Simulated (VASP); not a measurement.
# MgO (Cm) in VASP: further runs

The runs below take MgO through single point, with LDA.

Program: VASP 6.6.1. These are calculated values, not measurements. Logs are shortened: lines on timing, memory, paths and dates and some standing lists are left out, and cuts for length are marked.

### Step 1. The cell of the first run

Symmetry: Cm, No. 8, monoclinic system. Conventional cell: a = 5.884 Å, b = 5.884 Å, c = 4.161 Å, α = 90.00°, β = 90.00°, γ = 90.00°. Within 2.6 Å of Mg (site symmetry m) lie 6 O at 1.94 to 2.23 Å. Mg (site symmetry m) has 6 O at 2.08 Å and 1 Mg at 2.74 Å within 2.8 Å. Within 2.8 Å of Mg (site symmetry 1) lie 6 O at 2.08 Å and 1 Mg at 2.77 Å. O (site symmetry 1) has 6 Mg at 1.94 to 2.23 Å within 2.6 Å. Within 2.6 Å of O (site symmetry m) lie 6 Mg at 1.99 to 2.19 Å. Within 2.8 Å of O (site symmetry m) lie 6 Mg at 2.08 Å.

### Step 2. Single point, LDA (atom 1 (Mg) moved by -0.208 Å along [1 1 0] and -0.104 Å along [0 0 1])

INCAR

```
SYSTEM = MgO
PREC = Accurate
ENCUT = 840
EDIFF = 1E-6
ISMEAR = 0
SIGMA = 0.05
LREAL = .False.
LASPH = .True.
NELM = 120
ALGO = Normal
ISIF = 2
LWAVE = .False.
LCHARG = .False.
NBANDS = 42
GGA_COMPAT = .False.
```

KPOINTS

```
Automatic mesh
0
Gamma
  6 6 6
  0 0 0
```

POSCAR

```
MgO
1.0
    4.1607146133      0.0000000000      0.0000000000
    0.0000000000     -4.1607146133      0.0000000000
    0.0000000000      0.0000000000     -4.1607146133
Mg O
4 4
Direct
   -0.0353492667      1.0353492667      1.0249957062
    0.5000000000      0.5000000000      1.0000000000
    0.5000000000      1.0000000000      0.5000000000
    0.0000000000      0.5000000000      0.5000000000
    0.5000000000      0.0000000000      0.0000000000
    0.0000000000      0.5000000000      0.0000000000
    0.0000000000      0.0000000000      0.5000000000
    0.5000000000      0.5000000000      0.5000000000
```

Potentials or basis: VASP PAW LDA potentials, release 64 (Mg_sv, O).

The run is started by

```
> cat potpaw_LDA.64/Mg_sv/POTCAR potpaw_LDA.64/O/POTCAR > POTCAR
> mpirun -np 1 vasp_std > vasp.out
```

OUTCAR:

```text
SYSTEM = MgO
   PREC = Accurate
   ENCUT = 840
   EDIFF = 1E-6
   ISMEAR = 0
   LREAL = .False.
   LASPH = .True.
   NELM = 120
   ISIF = 2

 ion  position               nearest neighbor table
   1  0.965  0.035  0.025-   5 1.94   6 1.94   7 1.99
   2  0.500  0.500  0.000-   5 2.08   6 2.08   8 2.08   8 2.08   5 2.08   6 2.08
   3  0.500  0.000  0.500-   5 2.08   7 2.08   8 2.08   5 2.08   8 2.08   7 2.08
   4  0.000  0.500  0.500-   6 2.08   7 2.08   8 2.08   6 2.08   7 2.08   8 2.08
   5  0.500  0.000  0.000-   1 1.94   2 2.08   3 2.08   3 2.08   2 2.08
   6  0.000  0.500  0.000-   1 1.94   2 2.08   4 2.08   4 2.08   2 2.08
   7  0.000  0.000  0.500-   1 1.99   3 2.08   4 2.08   4 2.08   3 2.08
   8  0.500  0.500  0.500-   2 2.08   3 2.08   4 2.08   2 2.08   3 2.08   4 2.08

  LATTYP: Found a simple cubic cell.
 ALAT       =     4.1607146133

  Lattice vectors:

 A1 = (   4.1607146133,   0.0000000000,   0.0000000000)
 A2 = (   0.0000000000,  -4.1607146133,   0.0000000000)
 A3 = (   0.0000000000,   0.0000000000,  -4.1607146133)

Analysis of symmetry for initial positions (statically):
=====================================================================
 Subroutine PRICEL returns:
 Original cell was already a primitive cell.

 Routine SETGRP: Setting up the symmetry group for a
 simple cubic supercell.

 Subroutine GETGRP returns: Found  2 space group operations
 (whereof  2 operations were pure point group operations)
 out of a pool of 48 trial point group operations.

The static configuration has the point symmetry C_1h.

Analysis of symmetry for dynamics (positions and initial velocities):
=====================================================================
 Subroutine PRICEL returns:
 Original cell was already a primitive cell.

 Routine SETGRP: Setting up the symmetry group for a
 simple cubic supercell.

 Subroutine GETGRP returns: Found  2 space group operations
 (whereof  2 operations were pure point group operations)
 out of a pool of 48 trial point group operations.

The dynamic configuration has the point symmetry C_1h.

 Subroutine INISYM returns: Found  2 space group operations
 (whereof  2 operations are pure point group operations),
 and found     1 'primitive' translations

----------------------------------------------------------------------------------------

                                     Primitive cell

  volume of cell :      72.0284

  direct lattice vectors                    reciprocal lattice vectors
     4.160714613  0.000000000  0.000000000     0.240343329  0.000000000  0.000000000
     0.000000000 -4.160714613  0.000000000     0.000000000 -0.240343329  0.000000000
     0.000000000  0.000000000 -4.160714613     0.000000000  0.000000000 -0.240343329

  length of vectors
     4.160714613  4.160714613  4.160714613     0.240343329  0.240343329  0.240343329

  position of ions in fractional coordinates (direct lattice)
     0.964650733  0.035349267  0.024995706
     0.500000000  0.500000000  0.000000000
     0.500000000  0.000000000  0.500000000
     0.000000000  0.500000000  0.500000000
     0.500000000  0.000000000  0.000000000
     0.000000000  0.500000000  0.000000000
     0.000000000  0.000000000  0.500000000
     0.500000000  0.500000000  0.500000000

  ion indices of the primitive-cell ions
   primitive index   ion index
                 1           1
                 2           2
                 3           3
                 4           4
                 5           5
                 6           6
                 7           7
                 8           8

----------------------------------------------------------------------------------------

 KPOINTS: Automatic mesh

Automatic generation of k-mesh.
 Grid dimensions read from file:
 generate k-points for:    6    6    6

 Generating k-lattice:

  Cartesian coordinates                     Fractional coordinates (reciprocal lattice)
     0.040057221  0.000000000  0.000000000     0.166666667  0.000000000  0.000000000
     0.000000000 -0.040057221  0.000000000     0.000000000  0.166666667  0.000000000
     0.000000000  0.000000000 -0.040057221     0.000000000  0.000000000  0.166666667

  Length of vectors
     0.040057221  0.040057221  0.040057221

  Shift w.r.t. Gamma in fractional coordinates (k-lattice)
     0.000000000  0.000000000  0.000000000

 Subroutine IBZKPT returns following result:
 ===========================================

 Found     68 irreducible k-points:

 Following reciprocal coordinates:
            Coordinates               Weight
  0.000000  0.000000  0.000000      1.000000
  0.166667  0.000000  0.000000      4.000000
  0.000000  0.000000  0.166667      2.000000
  0.333333  0.000000  0.000000      4.000000
  0.000000  0.000000  0.333333      2.000000
  0.500000  0.000000  0.000000      2.000000
[... 16 lines left out ...]
  0.333333  0.000000  0.333333      4.000000
 -0.333333  0.333333  0.000000      2.000000
 [... further k-points ...]
   k-points           NKPTS =     68   k-points in BZ     NKDIM =     68   number of bands    NBANDS=     42
   number of dos      NEDOS =    301   number of ions     NIONS =      8
   total plane-waves  NPLWV =  64000
   dimension x,y,z NGX =    40 NGY =   40 NGZ =   40
   dimension x,y,z NGXF=    80 NGYF=   80 NGZF=   80
   ions per type =               4   4
   NGX,Y,Z   is equivalent  to a cutoff of  15.98, 15.98, 15.98 a.u.
   NGXF,Y,Z  is equivalent  to a cutoff of  31.96, 31.96, 31.96 a.u.
 SYSTEM =  MgO
   PREC   = accura    normal or accurate (medium, high low for compatibility)
   ISTART =      0    job   : 0-new  1-cont  2-samecut
   ICHARG =      2    charge: 1-file 2-atom 10-const
   ISPIN  =      1    spin polarized calculation?
   LNONCOLLINEAR =      F non collinear calculations
   LSORBIT =      F    spin-orbit coupling
   LASPH  =      T    aspherical Exc in radial PAW
   ENCUT  =  840.0 eV  61.74 Ry    7.86 a.u.   9.83  9.83  9.83*2*pi/ulx,y,z
   NELM   =    120;   NELMIN=  2; NELMDL= -5     # of ELM steps
   EDIFF  = 0.1E-05   stopping-criterion for ELM
   LREAL  =      F    real-space projection
   EDIFFG = 0.1E-04   stopping-criterion for IOM
   NSW    =      0    number of steps for IOM
   IBRION =     -1    ionic relax: 0-MD 1-quasi-New 2-CG
   NFREE  =      0    steps in history (QN), initial steepest desc. (CG)
   ISIF   =      2    stress and relaxation
   ISYM   =      2    0-nonsym 1-usesym 2-fastsym
   POTIM  = 0.5000    time-step for ionic-motion
   TEBEG  =    0.0;   TEEND  =   0.0 temperature during run
   PSTRESS=    0.0 pullay stress
   NELECT =      64.0000    total number of electrons
   NUPDOWN=      -1.0000    fix difference up-down
   EMIN   =  10.00;   EMAX   =-10.00  energy-range for DOS
   EFERMI =   0.00;   METHOD = LEGACY
   ISMEAR =     0;   SIGMA  =   0.05  broadening in eV -4-tet -1-fermi 0-gaus
   EFERMI_NEDOS =   21; number of points for ismear=-14 and -15
   IALGO  =     38    algorithm
   IMIX   =      4    mixing-type and parameters
     AMIX     =   0.40;   BMIX     =  1.00
     AMIX_MAG =   1.60;   BMIX_MAG =  1.00
  volume/ion in A,a.u.               =       9.00        60.76
  Fermi-wavevector in a.u.,A,eV,Ry     =   1.573863  2.974170 33.702235  2.477044
  Thomas-Fermi vector in A             =   2.675083
   LORBIT       =      0    0 simple, 1 ext, 2 COOP (PROOUT), +10 PAW based schemes
   GGA     = CA    functional components
   LHFCALC =     F    Hartree Fock is set to
   AEXX    =    0.0000 exact exchange contribution
   IVDW    =     0    specifies the selected vdW correction
   LEPSILON=     F    determine dielectric tensor
   LRPA    =     F    only Hartree local field effects (RPA)
 non-spin polarized calculation
 Gauss-broadening in eV      SIGMA  =   0.05
  energy-cutoff  :      840.00
  volume of cell :       72.03
 maximum number of plane-waves:      4012
   NGX = 19   NGY = 19   NGZ = 19

 number of electron      63.9999992 magnetization

 Free energy of the ion-electron system (eV)
  ---------------------------------------------------
  ext. energy  EPLUGINS =         0.00000000
  ---------------------------------------------------
  free energy    TOTEN  =       -52.64180063 eV

  energy without entropy =      -52.64180063  energy(sigma->0) =      -52.64180063

 E-fermi :   3.2977     XC(G=0): -12.1181

 val. band max:        2.8451530125   @ k =   0.0000   0.0000   0.0000
 cond. band min:       7.8636437250   @ k =   0.0000   0.0000   0.0000
 fundamental gap:      5.0184907125
 Fermi energy:         3.2977331052

 k-point     1 :       0.0000    0.0000    0.0000
  band No.  band energies     occupation
      1     -68.3921      2.00000
      2     -68.3778      2.00000
      3     -68.3725      2.00000
      4     -68.3057      2.00000
      5     -35.9365      2.00000
      6     -35.9299      2.00000
[... 34 lines left out ...]
     41      16.1283      0.00000
     42      16.1605      0.00000

 k-point     2 :       0.1667    0.0000    0.0000
  band No.  band energies     occupation
      1     -68.3917      2.00000
      2     -68.3777      2.00000
      3     -68.3732      2.00000
      4     -68.3058      2.00000
      5     -35.9331      2.00000
      6     -35.9268      2.00000
[... 34 lines left out ...]
     41      15.9801      0.00000
     42      16.1818      0.00000

 k-point     3 :       0.0000    0.0000    0.1667
  band No.  band energies     occupation
      1     -68.3915      2.00000
      2     -68.3784      2.00000
      3     -68.3726      2.00000
      4     -68.3058      2.00000
      5     -35.9329      2.00000
      6     -35.9257      2.00000
[... 34 lines left out ...]
     41      15.9754      0.00000
     42      16.1865      0.00000

 k-point     4 :       0.3333    0.0000    0.0000
  band No.  band energies     occupation
      1     -68.3909      2.00000
      2     -68.3773      2.00000
      3     -68.3745      2.00000
      4     -68.3061      2.00000
      5     -35.9248      2.00000
      6     -35.9194      2.00000
[... 844 lines left out ...]
     41      15.5481      0.00000
     42      16.4455      0.00000

 k-point    23 :       0.3333    0.0000    0.3333
  band No.  band energies     occupation
      1     -68.3898      2.00000
      2     -68.3782      2.00000
      3     -68.3745      2.00000
      4     -68.3064      2.00000
      5     -35.9267      2.00000
      6     -35.9191      2.00000
[... 34 lines left out ...]
     41      15.5140      0.00000
     42      16.3399      0.00000

 k-point    24 :      -0.3333    0.3333    0.0000
  band No.  band energies     occupation
      1     -68.3900      2.00000
      2     -68.3769      2.00000
      3     -68.3757      2.00000
      4     -68.3063      2.00000
      5     -35.9257      2.00000
      6     -35.9126      2.00000
[... 34 lines left out ...]
     41      15.5245      0.00000
     42      16.4911      0.00000

 [... further k-points ...]
[... 5 lines left out ...]
  --------------------------------------------------------------------------------------
  -------------------------------------------------------------------------------------
  Total        1.1445407      1.1445407      0.6785318     -0.0607387     -0.0374394     -0.0374395
  in kB       25.4588057     25.4588057     15.0930493     -1.3510538     -0.8327908     -0.8327919
  external PRESSURE =      22.0035536 kB  Pullay stress =       0.0000000 kB

 VOLUME and BASIS-vectors are now :
 -----------------------------------------------------------------------------
  energy-cutoff  :      840.00
  volume of cell :       72.03
      direct lattice vectors                 reciprocal lattice vectors
     4.160714613  0.000000000  0.000000000     0.240343329  0.000000000  0.000000000
     0.000000000 -4.160714613  0.000000000     0.000000000 -0.240343329  0.000000000
     0.000000000  0.000000000 -4.160714613     0.000000000  0.000000000 -0.240343329

 POSITION                                       TOTAL-FORCE (eV/Angst)
 -----------------------------------------------------------------------------------
      4.01364     -0.14708     -0.10400         1.624381      1.624381      1.076945
      2.08036     -2.08036      0.00000        -0.420805     -0.420805      0.092275
      2.08036      0.00000     -2.08036        -0.407585      0.127245     -0.295448
      0.00000     -2.08036     -2.08036         0.127245     -0.407585     -0.295448
      2.08036      0.00000      0.00000        -0.568437     -0.193038     -0.135469
      0.00000     -2.08036      0.00000        -0.193038     -0.568437     -0.135469
      0.00000      0.00000     -2.08036        -0.209309     -0.209309     -0.341880
      2.08036     -2.08036     -2.08036         0.047548      0.047548      0.034494
 -----------------------------------------------------------------------------------
    total drift:                                0.000038      0.000038     -0.000010

  FREE ENERGIE OF THE ION-ELECTRON SYSTEM (eV)
  ---------------------------------------------------
  free  energy   TOTEN  =       -52.6418006338 eV

  energy  without entropy=      -52.6418006338  energy(sigma->0) =      -52.64180063
```

It took 4.4 min on 1 thread of Intel Xeon Platinum 8259CL at 2.50GHz (Skylake/Cascade Lake), shared host; peak memory 0.4 GiB.

What came out:

| Property | Result |
| --- | --- |
| Free energy | -52.6418 eV |
| Pressure | 2.2 GPa |
| Largest force | 2.537 eV/Å |
| Band gap on the k mesh | 5.02 eV |

Forces in eV/Å, atoms in the order of the input:
```
Mg   1.624  1.624  1.077
Mg  -0.421 -0.421  0.092
Mg  -0.408  0.127 -0.295
Mg   0.127 -0.408 -0.295
O   -0.568 -0.193 -0.135
O   -0.193 -0.568 -0.135
O   -0.209 -0.209 -0.342
O    0.048  0.048  0.034
```

Caveat: the cell differs from its parent crystal (atom 1 (Mg) moved by -0.208 Å along [1 1 0] and -0.104 Å along [0 0 1]); forces of over 1 eV/Å act on the atoms, so gaps and moduli don't describe the material at rest.

### Step 3. Single point, LDA (atom 1 (Mg) moved by -0.520 Å along [1 1 0] and -0.208 Å along [0 0 1])

INCAR

```
SYSTEM = MgO
PREC = Accurate ; ENCUT = 840
EDIFF = 1E-6 ; ISMEAR = 0
SIGMA = 0.05 ; LREAL = .False.
LASPH = .True. ; NELM = 120
ALGO = Normal ; ISIF = 2
LWAVE = .False. ; LCHARG = .True.
LELF = .True. ; LVHAR = .True.
NBANDS = 42 ; GGA_COMPAT = .False.
```

KPOINTS is that of step 2.

Changes to POSCAR since step 2:

```diff
@@ -8,3 +8,3 @@
 Direct
-   -0.0353492667      1.0353492667      1.0249957062
+   -0.0883731667      1.0883731667      1.0499914124
     0.5000000000      0.5000000000      1.0000000000
```

Potentials or basis: VASP PAW LDA potentials, release 64 (Mg_sv, O).

The run is started by

```
> cat potpaw_LDA.64/Mg_sv/POTCAR potpaw_LDA.64/O/POTCAR > POTCAR
> mpirun -np 1 vasp_std > vasp.out
```

Wall time 3.4 min (1 thread of AMD EPYC 9R45 (Zen 5), shared host); peak memory 0.37 GiB.

Results (log left out):

| Quantity | Value |
| --- | --- |
| Free energy | -51.1392 eV |
| Pressure | 10.3 GPa |
| Largest force | 6.796 eV/Å |
| Band gap on the k mesh | 4.92 eV |

Forces in eV/Å, atoms in the order of the input:
```
Mg   4.692  4.692  1.467
Mg  -1.334 -1.334  0.270
Mg  -1.041  0.383 -0.707
Mg   0.383 -1.041 -0.707
O   -2.321 -0.057 -0.014
O   -0.057 -2.321 -0.014
O   -0.478 -0.478 -0.405
O    0.156  0.156  0.109
```

Stress tensor (GPa, compression positive):
```
13.18 -2.44 -0.90
-2.44 13.18 -0.90
-0.90 -0.90  4.41
```

Levels at points of the mesh, in eV from the valence-band top:
```csv
k point,band 28,band 29,band 30,band 31,band 32,band 33,band 34,band 35,band 36,band 37
"(0.00, 0.00, 0.00)",-1.37,-1.36,-0.12,-0.11,0.00,4.92,8.51,8.99,9.12,9.80
"(0.50, 0.00, 0.00)",-1.77,-0.95,-0.92,-0.78,-0.65,7.94,8.38,10.21,11.06,11.34
"(0.00, 0.00, 0.50)",-1.73,-0.93,-0.83,-0.79,-0.74,8.11,8.34,10.28,10.84,11.47
"(0.50, 0.50, 0.00)",-1.78,-0.97,-0.78,-0.73,-0.45,9.03,9.57,9.66,9.97,10.90
"(0.00, 0.50, 0.50)",-1.85,-0.89,-0.85,-0.78,-0.42,9.13,9.48,9.71,9.90,11.09
"(0.50, 0.50, 0.50)",-0.85,-0.78,-0.70,-0.45,-0.39,7.60,7.95,7.98,8.11,12.07
```

Caveat: the cell differs from its parent crystal (atom 1 (Mg) moved by -0.520 Å along [1 1 0] and -0.208 Å along [0 0 1]); the stress differs along the axes, from 4 to 13 GPa; forces of over 1 eV/Å act on the atoms, so gaps and moduli don't describe the material at rest.
